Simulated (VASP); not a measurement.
# MnAs (P6_3/mmc) in VASP: a series of runs, part 2 of 2

VASP 6.6.1. Earlier steps stand in the parts before.

### 3 Single point, PBEsol, collinear spin, ferromagnetic start

Contents of INCAR:

```
PREC = Accurate
ENCUT = 520
EDIFF = 1E-6
ISMEAR = -1
SIGMA = 0.05
LREAL = False
LASPH = True
NELM = 150
ALGO = Normal
ISIF = 2
LWAVE = False
LCHARG = True
ISPIN = 2
MAGMOM = 0 0 4 4
LORBIT = 11
LMAXMIX = 4
GGA = PS
LELF = True
LVHAR = True
NBANDS = 30
```

Contents of KPOINTS:

```
regular mesh
0
Gamma
  8 8 5
```

Contents of POSCAR:

```
MnAs
1.0
    3.7100000000      0.0000000000      0.0000000000
   -1.8550000000      3.2129542480      0.0000000000
    0.0000000000      0.0000000000      5.6910000000
As Mn
2 2
Direct
    0.6666666667      0.3333333333      0.7500000000
    0.3333333333      0.6666666667      0.2500000000
    0.0000000000      0.0000000000      0.5000000000
    0.0000000000      0.0000000000      0.0000000000
```

Potentials or basis: VASP PAW PBE potentials, release 64 (As, Mn_pv).

Run with:

```bash
$ cat potpaw_PBE.64/As/POTCAR potpaw_PBE.64/Mn_pv/POTCAR > POTCAR
$ mpirun -np 1 vasp_std > vasp.out
```

OUTCAR:

```text
PREC = Accurate
   ENCUT = 520
   EDIFF = 1E-6
   ISMEAR = -1
   LREAL = False
   LASPH = True
   NELM = 150
   ISIF = 2
   ISPIN = 2
   LORBIT = 11
   GGA = PS

 ion  position               nearest neighbor table
   1  0.667  0.333  0.750-   3 2.57   4 2.57   3 2.57   4 2.57   3 2.57   4 2.57
   2  0.333  0.667  0.250-   3 2.57   4 2.57   3 2.57   4 2.57   3 2.57   4 2.57
   3  0.000  0.000  0.500-   1 2.57   2 2.57   2 2.57   1 2.57   1 2.57   2 2.57   4 2.85   4 2.85

   4  0.000  0.000  0.000-   1 2.57   2 2.57   2 2.57   1 2.57   1 2.57   2 2.57   3 2.85   3 2.85

  LATTYP: Found a hexagonal cell.
 ALAT       =     3.7100000000
 C/A-ratio  =     1.5339622642

  Lattice vectors:

 A1 = (   3.7100000000,   0.0000000000,   0.0000000000)
 A2 = (  -1.8550000000,   3.2129542480,   0.0000000000)
 A3 = (   0.0000000000,   0.0000000000,   5.6910000000)

Analysis of symmetry for initial positions (statically):
=====================================================================
 Subroutine PRICEL returns:
 Original cell was already a primitive cell.

 Routine SETGRP: Setting up the symmetry group for a
 hexagonal supercell.

 Subroutine GETGRP returns: Found 24 space group operations
 (whereof 12 operations were pure point group operations)
 out of a pool of 24 trial point group operations.

The static configuration has the point symmetry D_3d.
 The point group associated with its full space group is D_6h.

Analysis of symmetry for dynamics (positions and initial velocities):
=====================================================================
 Subroutine PRICEL returns:
 Original cell was already a primitive cell.

 Routine SETGRP: Setting up the symmetry group for a
 hexagonal supercell.

 Subroutine GETGRP returns: Found 24 space group operations
 (whereof 12 operations were pure point group operations)
 out of a pool of 24 trial point group operations.

The dynamic configuration has the point symmetry D_3d.
 The point group associated with its full space group is D_6h.

Analysis of structural, dynamic, and magnetic symmetry:
=====================================================================
 Subroutine PRICEL returns:
 Original cell was already a primitive cell.

 Routine SETGRP: Setting up the symmetry group for a
 hexagonal supercell.

 Subroutine GETGRP returns: Found 24 space group operations
 (whereof 12 operations were pure point group operations)
 out of a pool of 24 trial point group operations.

The overall configuration has the point symmetry D_3d.
 The point group associated with its full space group is D_6h.

 Subroutine INISYM returns: Found 24 space group operations
 (whereof 12 operations are pure point group operations),
 and found     1 'primitive' translations

----------------------------------------------------------------------------------------

                                     Primitive cell

  volume of cell :      67.8371

  direct lattice vectors                    reciprocal lattice vectors
     3.710000000  0.000000000  0.000000000     0.269541779  0.155620019  0.000000000
    -1.855000000  3.212954248  0.000000000     0.000000000  0.311240037  0.000000000
     0.000000000  0.000000000  5.691000000     0.000000000  0.000000000  0.175716043

[... 85 lines left out ...]
   ENCUT  =  520.0 eV  38.22 Ry    6.18 a.u.   6.90  6.90 10.58*2*pi/ulx,y,z
   NELM   =    150;   NELMIN=  2; NELMDL= -5     # of ELM steps
   EDIFF  = 0.1E-05   stopping-criterion for ELM
   LREAL  =      F    real-space projection
   EDIFFG = 0.1E-04   stopping-criterion for IOM
   NSW    =      0    number of steps for IOM
   IBRION =     -1    ionic relax: 0-MD 1-quasi-New 2-CG
   NFREE  =      0    steps in history (QN), initial steepest desc. (CG)
   ISIF   =      2    stress and relaxation
   ISYM   =      2    0-nonsym 1-usesym 2-fastsym
   POTIM  = 0.5000    time-step for ionic-motion
   TEBEG  =    0.0;   TEEND  =   0.0 temperature during run
   PSTRESS=    0.0 pullay stress
   NELECT =      36.0000    total number of electrons
   NUPDOWN=      -1.0000    fix difference up-down
   EMIN   =  10.00;   EMAX   =-10.00  energy-range for DOS
   EFERMI =   0.00;   METHOD = LEGACY
   ISMEAR =    -1;   SIGMA  =   0.05  broadening in eV -4-tet -1-fermi 0-gaus
   EFERMI_NEDOS =   21; number of points for ismear=-14 and -15
   IALGO  =     38    algorithm
   IMIX   =      4    mixing-type and parameters
     AMIX     =   0.40;   BMIX     =  1.00
     AMIX_MAG =   1.60;   BMIX_MAG =  1.00
  volume/ion in A,a.u.               =      16.96       114.45
  Fermi-wavevector in a.u.,A,eV,Ry     =   1.325419  2.504679 23.901852  1.756737
  Thomas-Fermi vector in A             =   2.454882
   LORBIT       =     11    0 simple, 1 ext, 2 COOP (PROOUT), +10 PAW based schemes
   GGA     = PS    functional components
   LHFCALC =     F    Hartree Fock is set to
   AEXX    =    0.0000 exact exchange contribution
   IVDW    =     0    specifies the selected vdW correction
   LEPSILON=     F    determine dielectric tensor
   LRPA    =     F    only Hartree local field effects (RPA)
 spin polarized calculation
  energy-cutoff  :      520.00
  volume of cell :       67.84
 maximum number of plane-waves:      1844
 NGX is ok and might be reduce to    28

 number of electron      35.9999987 magnetization       6.2161846

 Free energy of the ion-electron system (eV)
  ---------------------------------------------------
  ext. energy  EPLUGINS =         0.00000000
  ---------------------------------------------------
  free energy    TOTEN  =       -30.25631298 eV

  energy without entropy =      -30.23324568  energy(sigma->0) =      -30.24477933

 E-fermi :   6.6658     XC(G=0): -11.3046

 val. band max:        6.6350076501   @ k =   0.3750   0.2500   0.2000
 cond. band min:       6.6658412358   @ k =   0.0000   0.0000   0.0000
 fundamental gap:      0.0308335857
 Fermi energy:         6.6657669646

 spin component 1

 k-point     1 :       0.0000    0.0000    0.0000
  band No.  band energies     occupation
      1     -43.0919      1.00000
      2     -43.0919      1.00000
      3     -43.0824      1.00000
      4     -43.0824      1.00000
      5     -42.9064      1.00000
      6     -42.8081      1.00000
[... 781 lines left out ...]
     29      15.6349      0.00000
     30      17.4903      0.00000

 [... further k-points ...]

 spin component 2

 k-point     1 :       0.0000    0.0000    0.0000
  band No.  band energies     occupation
      1     -39.7274      1.00000
      2     -39.7274      1.00000
      3     -39.7225      1.00000
      4     -39.7159      1.00000
      5     -39.7159      1.00000
      6     -39.6078      1.00000
[... 781 lines left out ...]
     29      16.2108      0.00000
     30      18.0283      0.00000

 [... further k-points ...]

------------------------ aborting loop because EDIFF is reached ----------------------------------------

  FORCE on cell =-STRESS in cart. coord.  units (eV):
  Direction    XX          YY          ZZ          XY          YZ          ZX
  --------------------------------------------------------------------------------------
  -------------------------------------------------------------------------------------
  Total       -3.1932640     -3.1932640     -4.4287194      0.0000000      0.0000000      0.0000000
  in kB      -75.4185829    -75.4185829   -104.5975980      0.0000000      0.0000000      0.0000000
  external PRESSURE =     -85.1449213 kB  Pullay stress =       0.0000000 kB

 VOLUME and BASIS-vectors are now :
 -----------------------------------------------------------------------------
  energy-cutoff  :      520.00
  volume of cell :       67.84
      direct lattice vectors                 reciprocal lattice vectors
     3.710000000  0.000000000  0.000000000     0.269541779  0.155620019  0.000000000
    -1.855000000  3.212954248  0.000000000     0.000000000  0.311240037  0.000000000
     0.000000000  0.000000000  5.691000000     0.000000000  0.000000000  0.175716043

 POSITION                                       TOTAL-FORCE (eV/Angst)
 -----------------------------------------------------------------------------------
      1.85500      1.07098      4.26825         0.000000      0.000000      0.000000
     -0.00000      2.14197      1.42275        -0.000000     -0.000000      0.000000
      0.00000      0.00000      2.84550         0.000000      0.000000      0.000000
      0.00000      0.00000      0.00000        -0.000000      0.000000      0.000000
 -----------------------------------------------------------------------------------
    total drift:                               -0.000000      0.000000     -0.000000

  FREE ENERGIE OF THE ION-ELECTRON SYSTEM (eV)
  ---------------------------------------------------
  free  energy   TOTEN  =       -30.2563129793 eV

  energy  without entropy=      -30.2332456804  energy(sigma->0) =      -30.24477933

 total charge

# of ion       s       p       d       tot
------------------------------------------
    1        1.228   1.500   0.050   2.778
    2        1.228   1.500   0.050   2.778
    3        0.282   6.242   5.059  11.583
    4        0.282   6.242   5.059  11.583
--------------------------------------------------
tot          3.021  15.484  10.218  28.723

 magnetization (x)

# of ion       s       p       d       tot
------------------------------------------
    1        0.010  -0.136   0.008  -0.119
    2        0.010  -0.136   0.008  -0.119
    3        0.034   0.023   3.101   3.159
    4        0.034   0.023   3.101   3.159
--------------------------------------------------
tot          0.088  -0.226   6.218   6.080
```

OSZICAR:

```text
N       E                     dE             d eps       ncg     rms          rms(c)
DAV:   1     0.346568890041E+03    0.34657E+03   -0.19465E+04  3736   0.130E+03
DAV:   2    -0.130066975545E+02   -0.35958E+03   -0.34157E+03  3684   0.376E+02
DAV:   3    -0.328676645828E+02   -0.19861E+02   -0.19442E+02  4202   0.963E+01
DAV:   4    -0.332066659364E+02   -0.33900E+00   -0.33843E+00  3912   0.124E+01
DAV:   5    -0.332108491271E+02   -0.41832E-02   -0.41829E-02  4136   0.152E+00    0.186E+01
DAV:   6    -0.338770650386E+02   -0.66622E+00   -0.25551E+01  3890   0.546E+01    0.217E+01
DAV:   7    -0.302156250295E+02    0.36614E+01   -0.12601E+01  3936   0.392E+01    0.569E+00
DAV:   8    -0.302584207495E+02   -0.42796E-01   -0.67580E-01  3936   0.494E+00    0.278E+00
DAV:   9    -0.302532564361E+02    0.51643E-02   -0.10612E-01  3998   0.259E+00    0.134E+00
DAV:  10    -0.302542620383E+02   -0.10056E-02   -0.15355E-02  4056   0.800E-01    0.656E-01
DAV:  11    -0.302562658178E+02   -0.20038E-02   -0.47285E-03  3942   0.574E-01    0.171E-01
DAV:  12    -0.302563088960E+02   -0.43078E-04   -0.54928E-04  4086   0.167E-01    0.509E-02
DAV:  13    -0.302563119005E+02   -0.30045E-05   -0.37644E-05  3846   0.403E-02    0.216E-02
DAV:  14    -0.302563135219E+02   -0.16214E-05   -0.65335E-06  3944   0.211E-02    0.644E-03
DAV:  15    -0.302563129793E+02    0.54260E-06   -0.68300E-07  2358   0.572E-03
   1 F= -.30256313E+02 E0= -.30244779E+02  d E =-.230673E-01  mag=     6.2166
```

Wall time 61 s (1 thread of Intel Xeon 6975P-C (Granite Rapids), shared host); peak memory 0.25 GiB.

Results:

```yaml
Free_energy: -30.2563 eV
Pressure: -8.5 GPa
Net_moment: 6.22 μB per cell
Site_moments: As -0.12; Mn +3.16 μB
Valence_electrons_inside_the_program's_atomic_spheres: As 2.78; Mn 11.58
```

Stress tensor (GPa, compression positive):
```
 -7.54   0.00   0.00
  0.00  -7.54   0.00
  0.00   0.00 -10.46
```

Caveat: the cell stands under tension; the PAW data sets were made with another functional, which shifts forces and pressure a little; the run started ferromagnetic, and an antiferromagnetic order may lie lower in energy.
